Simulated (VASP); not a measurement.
# HBr (I4/mmm) in VASP: relaxation of cell and atoms with r2SCAN

Aim: the relaxation of cell and atoms of HBr with r2SCAN.

Program: VASP 6.6.1. These are calculated values, not measurements. Logs are shortened: lines on timing, memory, paths and dates and some standing lists are left out, and cuts for length are marked.

## Step 1: The cell of the first run

It takes space group I4/mmm (No. 139, tetragonal). Conventional cell: a = 3.963 Å, b = 3.963 Å, c = 3.187 Å, α = 90.00°, β = 90.00°, γ = 90.00°. Within 2.1 Å of H (site symmetry 4/mmm) lie 2 Br at 1.59 Å. Br (site symmetry 4/mmm) has 2 H at 1.59 Å within 2.1 Å.

## Step 2: Relaxation of cell and atoms, r2SCAN, target pressure 30 GPa, at which the enthalpy is minimised

Input file POSCAR:

```
HBr
1.0
    0.0000000000      2.8019952674      2.8019952674
    1.5937379205      0.0000000000      2.8019952674
    1.5937379205      2.8019952674      0.0000000000
H Br
1 1
Direct
    0.0000000000      0.0000000000      0.0000000000
    0.5000000000      0.5000000000      0.5000000000
```

Input file INCAR.step1:

```
SYSTEM = HBr
PREC = Accurate ; ENCUT = 600
ISMEAR = 0 ; SIGMA = 0.1
LREAL = .False. ; LASPH = .True.
NELM = 80 ; GGA = PE
ALGO = Normal ; EDIFF = 1E-4
LWAVE = .True. ; LCHARG = .False.
```

Input file INCAR.step2:

```
SYSTEM = HBr
PREC = Accurate ; ENCUT = 600
EDIFF = 1E-6 ; ISMEAR = 0
SIGMA = 0.1 ; LREAL = .False.
LASPH = .True. ; NELM = 80
ALGO = Normal ; ISIF = 3
LWAVE = .False. ; LCHARG = .False.
METAGGA = R2SCAN ; LMIXTAU = .True.
IBRION = 2 ; NSW = 70
EDIFFG = -0.008 ; PSTRESS = 300.0
ISTART = 1
```

Input file KPOINTS:

```
Automatic mesh
0
Gamma
  16 16 16
  0 0 0
```

Potentials or basis: VASP PAW PBE potentials, release 64 (H, Br).

The run is started by

```
$ cat potpaw_PBE.64/H/POTCAR potpaw_PBE.64/Br/POTCAR > POTCAR
$ cp INCAR.step1 INCAR
$ mpirun -np 1 vasp_std > vasp.out
$ cp INCAR.step2 INCAR
$ mpirun -np 1 vasp_std > vasp.out
```

OUTCAR:

```text
SYSTEM = HBr
   PREC = Accurate
   ENCUT = 600
   EDIFF = 1E-6
   ISMEAR = 0
   LREAL = .False.
   LASPH = .True.
   NELM = 80
   ISIF = 3
   METAGGA = R2SCAN
   IBRION = 2
   NSW = 70
   EDIFFG = -0.008
   PSTRESS = 300.0
   ISTART = 1

 ion  position               nearest neighbor table
   1  0.000  0.000  0.000-   2 1.59   2 1.59
   2  0.500  0.500  0.500-   1 1.59   1 1.59

  LATTYP: Found a body centered tetragonal cell.
 ALAT       =     3.9626197089
 C/A-ratio  =     0.8043860060

  Lattice vectors:

 A1 = (   1.5937379205,   0.0000000000,   2.8019952674)
 A2 = (   1.5937379205,   0.0000000000,  -2.8019952674)
 A3 = (  -1.5937379205,   2.8019952674,   0.0000000000)

Analysis of symmetry for initial positions (statically):
=====================================================================
 Subroutine PRICEL returns:
 Original cell was already a primitive cell.

 Routine SETGRP: Setting up the symmetry group for a
 body centered tetragonal supercell.

 Subroutine GETGRP returns: Found 16 space group operations
 (whereof 16 operations were pure point group operations)
 out of a pool of 16 trial point group operations.

The static configuration has the point symmetry D_4h.

Analysis of symmetry for dynamics (positions and initial velocities):
=====================================================================
 Subroutine PRICEL returns:
 Original cell was already a primitive cell.

 Routine SETGRP: Setting up the symmetry group for a
 body centered tetragonal supercell.

 Subroutine GETGRP returns: Found 16 space group operations
 (whereof 16 operations were pure point group operations)
 out of a pool of 16 trial point group operations.

The dynamic configuration has the point symmetry D_4h.

 Subroutine INISYM returns: Found 16 space group operations
 (whereof 16 operations are pure point group operations),
 and found     1 'primitive' translations

----------------------------------------------------------------------------------------

                                     Primitive cell

  volume of cell :      25.0254

  direct lattice vectors                    reciprocal lattice vectors
     0.000000000  2.801995267  2.801995267    -0.313727868  0.178444270  0.178444270
     1.593737920  0.000000000  2.801995267     0.313727868 -0.178444270  0.178444270
     1.593737920  2.801995267  0.000000000     0.313727868  0.178444270 -0.178444270

  length of vectors
     3.962619709  3.223535022  3.223535022     0.402628725  0.402628725  0.402628725

  position of ions in fractional coordinates (direct lattice)
     0.000000000  0.000000000  0.000000000
     0.500000000  0.500000000  0.500000000

  ion indices of the primitive-cell ions
   primitive index   ion index
                 1           1
                 2           2

----------------------------------------------------------------------------------------

 KPOINTS: Automatic mesh

Automatic generation of k-mesh.
 Grid dimensions read from file:
 generate k-points for:   16   16   16

 Generating k-lattice:

  Cartesian coordinates                     Fractional coordinates (reciprocal lattice)
    -0.019607992  0.011152767  0.011152767     0.062500000 -0.000000000 -0.000000000
     0.019607992 -0.011152767  0.011152767     0.000000000  0.062500000  0.000000000
     0.019607992  0.011152767 -0.011152767     0.000000000  0.000000000  0.062500000

  Length of vectors
     0.025164295  0.025164295  0.025164295

  Shift w.r.t. Gamma in fractional coordinates (k-lattice)
     0.000000000  0.000000000  0.000000000

 Subroutine IBZKPT returns following result:
 ===========================================

 Found    349 irreducible k-points:

 Following reciprocal coordinates:
            Coordinates               Weight
  0.000000  0.000000  0.000000      1.000000
  0.062500  0.000000  0.000000      8.000000
  0.125000  0.000000  0.000000      8.000000
  0.187500  0.000000  0.000000      8.000000
  0.250000  0.000000  0.000000      8.000000
  0.312500  0.000000  0.000000      8.000000
[... 16 lines left out ...]
 -0.125000  0.062500  0.000000     16.000000
 -0.062500  0.062500  0.000000      8.000000
 [... further k-points ...]
   k-points           NKPTS =    349   k-points in BZ     NKDIM =    349   number of bands    NBANDS=      8
   number of dos      NEDOS =    301   number of ions     NIONS =      2
   total plane-waves  NPLWV =  25088
   dimension x,y,z NGX =    32 NGY =   28 NGZ =   28
   dimension x,y,z NGXF=    64 NGYF=   56 NGZF=   56
   ions per type =               1   1
   NGX,Y,Z   is equivalent  to a cutoff of  13.43, 14.44, 14.44 a.u.
   NGXF,Y,Z  is equivalent  to a cutoff of  26.85, 28.88, 28.88 a.u.
 SYSTEM =  HBr
   PREC   = accura    normal or accurate (medium, high low for compatibility)
   ISTART =      1    job   : 0-new  1-cont  2-samecut
   ICHARG =      0    charge: 1-file 2-atom 10-const
   ISPIN  =      1    spin polarized calculation?
   LNONCOLLINEAR =      F non collinear calculations
   LSORBIT =      F    spin-orbit coupling
   LASPH  =      T    aspherical Exc in radial PAW
   ENCUT  =  600.0 eV  44.10 Ry    6.64 a.u.   7.91  6.44  6.44*2*pi/ulx,y,z
   NELM   =     80;   NELMIN=  2; NELMDL=  0     # of ELM steps
   EDIFF  = 0.1E-05   stopping-criterion for ELM
   LREAL  =      F    real-space projection
   EDIFFG = -.8E-02   stopping-criterion for IOM
   NSW    =     70    number of steps for IOM
   IBRION =      2    ionic relax: 0-MD 1-quasi-New 2-CG
   NFREE  =      1    steps in history (QN), initial steepest desc. (CG)
   ISIF   =      3    stress and relaxation
   ISYM   =      2    0-nonsym 1-usesym 2-fastsym
   POTIM  = 0.5000    time-step for ionic-motion
   TEBEG  =    0.0;   TEEND  =   0.0 temperature during run
   PSTRESS=  300.0 pullay stress
   NELECT =       8.0000    total number of electrons
   NUPDOWN=      -1.0000    fix difference up-down
   EMIN   =  10.00;   EMAX   =-10.00  energy-range for DOS
   EFERMI =   0.00;   METHOD = LEGACY
   ISMEAR =     0;   SIGMA  =   0.10  broadening in eV -4-tet -1-fermi 0-gaus
   EFERMI_NEDOS =   21; number of points for ismear=-14 and -15
   IALGO  =     38    algorithm
   IMIX   =      4    mixing-type and parameters
     AMIX     =   0.40;   BMIX     =  1.00
     AMIX_MAG =   1.60;   BMIX_MAG =  1.00
  volume/ion in A,a.u.               =      12.51        84.44
  Fermi-wavevector in a.u.,A,eV,Ry     =   1.119380  2.115322 17.048262  1.253012
  Thomas-Fermi vector in A             =   2.256019
   LORBIT       =      0    0 simple, 1 ext, 2 COOP (PROOUT), +10 PAW based schemes
   METAGGA = R2SCAN    functional components
   LHFCALC =     F    Hartree Fock is set to
   AEXX    =    0.0000 exact exchange contribution
   IVDW    =     0    specifies the selected vdW correction
   LEPSILON=     F    determine dielectric tensor
   LRPA    =     F    only Hartree local field effects (RPA)
 conjugate gradient relaxation of ions
 non-spin polarized calculation
 Gauss-broadening in eV      SIGMA  =   0.10
  energy-cutoff  :      600.00
  volume of cell :       25.03
 maximum number of plane-waves:       850
   NGX = 15   NGY = 13   NGZ = 13

--------------------------------------- Ionic step        1  -------------------------------------------

 number of electron       8.0000000 magnetization

 Free energy of the ion-electron system (eV)
  ---------------------------------------------------
  ext. energy  EPLUGINS =         0.00000000
  ---------------------------------------------------
  free energy    TOTEN  =       -15.83327105 eV

  energy without entropy =      -15.83203021  energy(sigma->0) =      -15.83265063

 E-fermi :   3.4805     XC(G=0): -10.4989

 val. band max:        3.4737050266   @ k =   0.4375   0.5000   0.0625
 cond. band min:       3.4814752813   @ k =   0.2500   0.2500   0.0000
 fundamental gap:      0.0077702546
 Fermi energy:         3.4805255084

 k-point     1 :       0.0000    0.0000    0.0000
  band No.  band energies     occupation
      1     -14.9090      2.00000
      2       2.4981      2.00000
      3       3.2483      1.99898
      4       3.2483      1.99898
      5       5.1380      0.00000
      6      11.5014      0.00000
      7      13.8270      0.00000
      8      17.4235      0.00000
[... 243 lines left out ...]
 k-point    24 :      -0.0625    0.0625    0.0000
  band No.  band energies     occupation
      1     -14.6614      2.00000
      2       0.1607      2.00000
      3       2.8794      2.00000
      4       3.1929      1.99995
      5       7.6794      0.00000
      6      12.0494      0.00000
      7      13.9854      0.00000
      8      15.4158      0.00000

 [... further k-points ...]
[... 5 lines left out ...]
  --------------------------------------------------------------------------------------
  -------------------------------------------------------------------------------------
  Total        4.7693768      3.2447375      3.2447375      0.0000000      0.0000000     -0.0000000
  in kB      305.3447952    207.7344159    207.7344159      0.0000000      0.0000000     -0.0000000
  external PRESSURE =     -59.7287910 kB  Pullay stress =     300.0000000 kB
[... 175 lines left out ...]
  enthalpy is  TOTEN    =       -11.2391785840 eV   P V=        4.2405644624

--------------------------------------- Ionic step        6  -------------------------------------------

 number of electron       7.9999999 magnetization

 Free energy of the ion-electron system (eV)
  ---------------------------------------------------
  ext. energy  EPLUGINS =         0.00000000
  ---------------------------------------------------
  free energy    TOTEN  =       -15.49299977 eV

  energy without entropy =      -15.49087306  energy(sigma->0) =      -15.49193641

 E-fermi :   4.6472     XC(G=0): -11.0719

 val. band max:        4.6312003934   @ k =  -0.3125   0.5000   0.1875
 cond. band min:       4.6690748792   @ k =   0.5000  -0.4375   0.0625
 fundamental gap:      0.0378744858
 Fermi energy:         4.6471675480

 k-point     1 :       0.0000    0.0000    0.0000
  band No.  band energies     occupation
      1     -14.2759      2.00000
      2       3.7264      2.00000
      3       4.8326      0.00873
      4       4.8326      0.00873
      5       6.4269      0.00000
      6      13.9503      0.00000
      7      15.6692      0.00000
      8      17.8319      0.00000
[... 243 lines left out ...]
 k-point    24 :      -0.0625    0.0625    0.0000
  band No.  band energies     occupation
      1     -14.0254      2.00000
      2       1.5300      2.00000
      3       4.3704      1.99991
      4       4.6797      0.64571
      5       8.7827      0.00000
      6      14.3048      0.00000
      7      15.5613      0.00000
      8      16.3242      0.00000

 [... further k-points ...]
[... 5 lines left out ...]
  --------------------------------------------------------------------------------------
  -------------------------------------------------------------------------------------
  Total        4.2528237      4.2461244      4.2461244      0.0000000      0.0000000      0.0000000
  in kB      299.9335745    299.4610998    299.4610998      0.0000000      0.0000000      0.0000000
  external PRESSURE =      -0.3814086 kB  Pullay stress =     300.0000000 kB
[... 17 lines left out ...]
  FREE ENERGIE OF THE ION-ELECTRON SYSTEM (eV)
  ---------------------------------------------------
  free  energy   TOTEN  =       -15.4929997686 eV

  energy  without entropy=      -15.4908730582  energy(sigma->0) =      -15.49193641

  enthalpy is  TOTEN    =       -11.2392341842 eV   P V=        4.2537655844

 reached required accuracy - stopping structural energy minimisation
```

It used 920 s of CPU time on 1 thread of Intel Xeon 8259CL, with other jobs on the host.

Results:

* Free energy: -15.4930 eV
* Relaxed volume: 11.36 Å³/atom
* Relaxed cell: a = 3.726 Å, b = 3.101 Å, c = 3.101 Å, α = 73.83°, β = 53.08°, γ = 53.08°
* Space group after relaxing (to 0.1 Å): I4/mmm (No. 139)
* Energy change on relaxing (the run minimises the enthalpy): +170.1 meV/atom
* Ionic steps: 6
* Pressure after relaxing: 30.0 GPa
* Band gap on the k mesh: zero (bands 4 and 5 overlap by 2.40 eV)

Step by step:
| step | energy change (eV) | largest force (eV/Å) | pressure (GPa) | volume (Å³) |
| --- | --- | --- | --- | --- |
| 1 | 0.0000 | 0.0000 | 24.03 | 25.03 |
| 2 | 0.2440 | 0.0000 | 30.19 | 23.36 |
| 3 | 0.3769 | 0.0000 | 33.65 | 22.61 |
| 4 | 0.3570 | 0.0000 | 28.64 | 22.66 |
| 5 | 0.3535 | 0.0000 | 30.31 | 22.65 |
| 6 | 0.3403 | 0.0000 | 29.96 | 22.72 |

Final structure:
```cif
data_structure
_symmetry_space_group_name_H-M 'P 1'
_symmetry_Int_Tables_number 1
_cell_length_a 3.7256
_cell_length_b 3.1014
_cell_length_c 3.1014
_cell_angle_alpha 73.830
_cell_angle_beta 53.085
_cell_angle_gamma 53.085
_cell_volume 22.72
loop_
_atom_site_label
_atom_site_type_symbol
_atom_site_fract_x
_atom_site_fract_y
_atom_site_fract_z
_atom_site_occupancy
H1 H 0.00000 0.00000 0.00000 1
Br1 Br 0.50000 0.50000 0.50000 1
```

Levels at points of the mesh, in eV from the Fermi level:
```
           k point  band 2  band 3  band 4  band 5  band 6  band 7
(0.00, 0.00, 0.00)   -0.92    0.19    0.19    1.78    9.30   11.02
(0.50, 0.00, 0.00)  -10.39   -2.11   -1.94    6.04    7.44   12.76
(0.50, 0.50, 0.00)   -6.99   -2.40   -0.09    0.45   10.37   12.84
(0.00, 0.50, 0.50)   -4.85   -4.85   -4.06   -2.03    4.80   20.49
```

Caveat: the cell is relaxed towards a set pressure, so the run minimises the enthalpy, not the energy; the PAW data sets were made with another functional, which shifts forces and pressure a little.

The gap in the log of VASP goes by the Fermi energy; the results here count the filled bands.